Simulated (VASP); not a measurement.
# Te2Mo in VASP: notebook

Te2Mo is run at these levels: PBE+D3(BJ); tasks: single point.

All numbers are computed with VASP 6.6.1; they aren't measurements. Logs are shortened: lines on timing, memory, paths and dates and some standing lists are left out, and cuts for length are marked.

## Step 1: The cell of the first run

The cell holds a slab with vacuum, 6 atoms: a = 3.504 Å, b = 3.504 Å, c = 24.768 Å, α = 90.00°, β = 90.00°, γ = 120.00°.

## Step 2: Single point, PBE+D3(BJ) (layers slid over each other)

INCAR reads:

```
PREC     = Accurate       # precision mode
ENCUT    = 520            # plane-wave cutoff, eV
EDIFF    = 1E-6           # SCF threshold, eV
ISMEAR   = 0              # smearing method
SIGMA    = 0.05           # smearing width, eV
LREAL    = F              # projectors in reciprocal space
LASPH    = T              # aspherical terms in the spheres
NELM     = 80             # most SCF steps
ALGO     = Normal         # electronic algorithm
ISIF     = 2              # what is computed and relaxed
LWAVE    = F              # write WAVECAR
LCHARG   = T              # write CHGCAR
LDIPOL   = T            
IDIPOL   = 3            
DIPOL    = 0.5 0.5 0.398
GGA      = PE             # functional
IVDW     = 12             # dispersion correction
LELF     = T              # ELF
LVHAR    = T            
LVACPOTAV= T            
NBANDS   = 35             # bands
```

KPOINTS reads:

```
Automatic mesh
0
Gamma
  9 9 1
```

POSCAR reads:

```
Te2Mo
1.0
    3.5038817216      0.0000000000      0.0000000000
   -1.7519408608      3.0344505828      0.0000000000
    0.0000000000      0.0000000000     24.7677194079
Te Mo
4 2
Direct
    0.3333333333      0.6666666667      0.1816881048
    0.3333333333      0.6666666667      0.3284056788
    0.5000000000      1.3333333333      0.4668923898
    0.5000000000      1.3333333333      0.6136099637
    0.6666666667      0.3333333333      0.2550468918
    0.1666666667      1.6666666667      0.5402511768
```

Potentials or basis: VASP PAW PBE potentials, release 64 (Te, Mo_sv).

On the command line:

```bash
> cat potpaw_PBE.64/Te/POTCAR potpaw_PBE.64/Mo_sv/POTCAR > POTCAR
> mpirun -np 1 vasp_std > vasp.out
```

OUTCAR:

```text
PREC = Accurate
   ENCUT = 520
   EDIFF = 1E-6
   ISMEAR = 0
   LREAL = F
   LASPH = T
   NELM = 80
   ISIF = 2
   GGA = PE
   IVDW = 12
 IVDW          = 12

 ion  position               nearest neighbor table
   1  0.333  0.667  0.182-   5 2.72   5 2.72   5 2.72   2 3.63
   2  0.333  0.667  0.328-   5 2.72   5 2.72   5 2.72   1 3.63
   3  0.500  0.333  0.467-   6 2.72   6 2.72   6 2.72   4 3.63
   4  0.500  0.333  0.614-   6 2.72   6 2.72   6 2.72   3 3.63
   5  0.667  0.333  0.255-   1 2.72   2 2.72   1 2.72   2 2.72   1 2.72   2 2.72
   6  0.167  0.667  0.540-   4 2.72   4 2.72   4 2.72   3 2.72   3 2.72   3 2.72

  LATTYP: Found a hexagonal cell.
 ALAT       =     3.5038817216
 C/A-ratio  =     7.0686516771

  Lattice vectors:

 A1 = (   3.5038817216,   0.0000000000,   0.0000000000)
 A2 = (  -1.7519408608,   3.0344505828,   0.0000000000)
 A3 = (   0.0000000000,   0.0000000000,  24.7677194079)

Analysis of symmetry for initial positions (statically):
=====================================================================
 Subroutine PRICEL returns:
 Original cell was already a primitive cell.

 Routine SETGRP: Setting up the symmetry group for a
 hexagonal supercell.

 Subroutine GETGRP returns: Found  2 space group operations
 (whereof  1 operations were pure point group operations)
 out of a pool of 24 trial point group operations.

The static configuration has the point symmetry C_1 .
 The point group associated with its full space group is S_2 .

Analysis of symmetry for dynamics (positions and initial velocities):
=====================================================================
 Subroutine PRICEL returns:
 Original cell was already a primitive cell.

 Routine SETGRP: Setting up the symmetry group for a
 hexagonal supercell.

 Subroutine GETGRP returns: Found  2 space group operations
 (whereof  1 operations were pure point group operations)
 out of a pool of 24 trial point group operations.

The dynamic configuration has the point symmetry C_1 .
 The point group associated with its full space group is S_2 .

 Subroutine INISYM returns: Found  2 space group operations
 (whereof  1 operations are pure point group operations),
 and found     1 'primitive' translations

----------------------------------------------------------------------------------------

                                     Primitive cell

  volume of cell :     263.3392
[... 104 lines left out ...]
   ISYM   =      2    0-nonsym 1-usesym 2-fastsym
   POTIM  = 0.5000    time-step for ionic-motion
   TEBEG  =    0.0;   TEEND  =   0.0 temperature during run
   PSTRESS=    0.0 pullay stress
   NELECT =      52.0000    total number of electrons
   NUPDOWN=      -1.0000    fix difference up-down
   EMIN   =  10.00;   EMAX   =-10.00  energy-range for DOS
   EFERMI =   0.00;   METHOD = LEGACY
   ISMEAR =     0;   SIGMA  =   0.05  broadening in eV -4-tet -1-fermi 0-gaus
   EFERMI_NEDOS =   21; number of points for ismear=-14 and -15
   IALGO  =     38    algorithm
   IMIX   =      4    mixing-type and parameters
     AMIX     =   0.40;   BMIX     =  1.00
     AMIX_MAG =   1.60;   BMIX_MAG =  1.00
  volume/ion in A,a.u.               =      43.89       296.18
  Fermi-wavevector in a.u.,A,eV,Ry     =   0.953317  1.801508 12.365161  0.908814
  Thomas-Fermi vector in A             =   2.081961
   LORBIT       =      0    0 simple, 1 ext, 2 COOP (PROOUT), +10 PAW based schemes
   GGA     = PE    functional components
   LHFCALC =     F    Hartree Fock is set to
   AEXX    =    0.0000 exact exchange contribution
   IVDW    =    12    specifies the selected vdW correction
   LEPSILON=     F    determine dielectric tensor
   LRPA    =     F    only Hartree local field effects (RPA)
 non-spin polarized calculation
 Gauss-broadening in eV      SIGMA  =   0.05
  energy-cutoff  :      520.00
  volume of cell :      263.34
 maximum number of plane-waves:      7173
 NGX is ok and might be reduce to    28

 dipolmoment           0.000000      0.000000      0.000009 electrons x Angstroem

 number of electron      52.0000000 magnetization

 dipolmoment           0.000000      0.000000     -0.000001 electrons x Angstroem

 Free energy of the ion-electron system (eV)
  ---------------------------------------------------
  ext. energy  EPLUGINS =         0.00000000
  ---------------------------------------------------
  free energy    TOTEN  =       -35.97537773 eV

  energy without entropy =      -35.97537773  energy(sigma->0) =      -35.97537773

 E-fermi :   2.8394     XC(G=0):  -6.3857

 val. band max:        2.5066169597   @ k =   0.3333   0.3333   0.0000
 cond. band min:       3.5610794834   @ k =   0.2222   0.2222   0.0000
 fundamental gap:      1.0544625237
 Fermi energy:         2.8394476617

 k-point     1 :       0.0000    0.0000    0.0000
  band No.  band energies     occupation
      1     -58.1850      2.00000
      2     -58.1850      2.00000
      3     -32.3616      2.00000
      4     -32.3616      2.00000
      5     -32.2188      2.00000
      6     -32.2188      2.00000
[... 901 lines left out ...]
     34       6.2495      0.00000
     35       7.3345      0.00000

 [... further k-points ...]

------------------------ aborting loop because EDIFF is reached ----------------------------------------

 Edisp (eV)   -2.79954

 E8    (eV) :    -1.3244

  FORCE on cell =-STRESS in cart. coord.  units (eV):
  Direction    XX          YY          ZZ          XY          YZ          ZX
  --------------------------------------------------------------------------------------
  -------------------------------------------------------------------------------------
  Total      -0.22724    -0.15375    -0.19708    -0.05421    -0.15633     0.42695
  in kB      -1.38258    -0.93543    -1.19902    -0.32985    -0.95114     2.59758
  external pressure =       -1.17 kB  Pullay stress =        0.00 kB

 VOLUME and BASIS-vectors are now :
 -----------------------------------------------------------------------------
  energy-cutoff  :      520.00
  volume of cell :      263.34
      direct lattice vectors                 reciprocal lattice vectors
     3.503881722  0.000000000  0.000000000     0.285397762  0.164774474  0.000000000
    -1.751940861  3.034450583  0.000000000     0.000000000  0.329548949  0.000000000
     0.000000000  0.000000000 24.767719408     0.000000000  0.000000000  0.040375134

 POSITION                                       TOTAL-FORCE (eV/Angst)
 -----------------------------------------------------------------------------------
     -0.00000      2.02297      4.50000         0.006198      0.000115      0.004724
     -0.00000      2.02297      8.13386        -0.064314      0.028226      0.031758
      1.16796      1.01148     11.56386         0.064314     -0.028226     -0.031758
      1.16796      1.01148     15.19772        -0.006198     -0.000115     -0.004724
      1.75194      1.01148      6.31693        -0.038995      0.008313     -0.002773
     -0.58398      2.02297     13.38079         0.038995     -0.008313      0.002773
 -----------------------------------------------------------------------------------
    total drift:                                0.000006      0.000008     -0.000006

  FREE ENERGIE OF THE ION-ELECTRON SYSTEM (eV)
  ---------------------------------------------------
  free  energy   TOTEN  =       -38.7749203291 eV

  energy  without entropy=      -38.7749203291  energy(sigma->0) =      -38.77492033

 vacuum level on the upper side and lower side of the slab         7.308         7.308
```

OSZICAR:

```text
N       E                     dE             d eps       ncg     rms          rms(c)
DAV:   1     0.378461249669E+03    0.37846E+03   -0.26072E+04  3542   0.124E+03
DAV:   2    -0.122547290562E+02   -0.39072E+03   -0.37899E+03  3604   0.283E+02
DAV:   3    -0.364148951777E+02   -0.24160E+02   -0.23720E+02  3593   0.610E+01
[... 16 lines left out ...]
DAV:  20    -0.359753596612E+02   -0.27655E-04   -0.98517E-07  2409   0.443E-03    0.109E-02
DAV:  21    -0.359753707895E+02   -0.11128E-04   -0.41081E-07  2181   0.311E-03    0.640E-03
DAV:  22    -0.359753763767E+02   -0.55872E-05   -0.27492E-07  2172   0.161E-03    0.241E-03
DAV:  23    -0.359753774329E+02   -0.10562E-05   -0.62949E-08  1816   0.933E-04    0.650E-04
DAV:  24    -0.359753777259E+02   -0.29301E-06   -0.28280E-08  1657   0.626E-04
   1 F= -.38774920E+02 E0= -.38774920E+02  d E =-.397312E-22
```

Wall time 5.9 min (1 thread of Intel Xeon 6975P-C (Granite Rapids), shared host); peak memory 0.56 GiB.

Results:

```
Free energy                : -38.7749 eV
Largest force              : 0.077 eV/Å
Band gap on the k mesh     : 1.05 eV (least direct gap 1.14 eV)
Dispersion energy per atom : -0.467 eV
```

Forces in eV/Å, atoms in the order of the input:
```
Te   0.006  0.000  0.005
Te  -0.064  0.028  0.032
Te   0.064 -0.028 -0.032
Te  -0.006  0.000 -0.005
Mo  -0.039  0.008 -0.003
Mo   0.039 -0.008  0.003
```

Caveat: the cell differs from its parent crystal (layers slid over each other); spin-orbit coupling is left out, which moves the levels of the heavy elements.

[end of part 1 of 2]
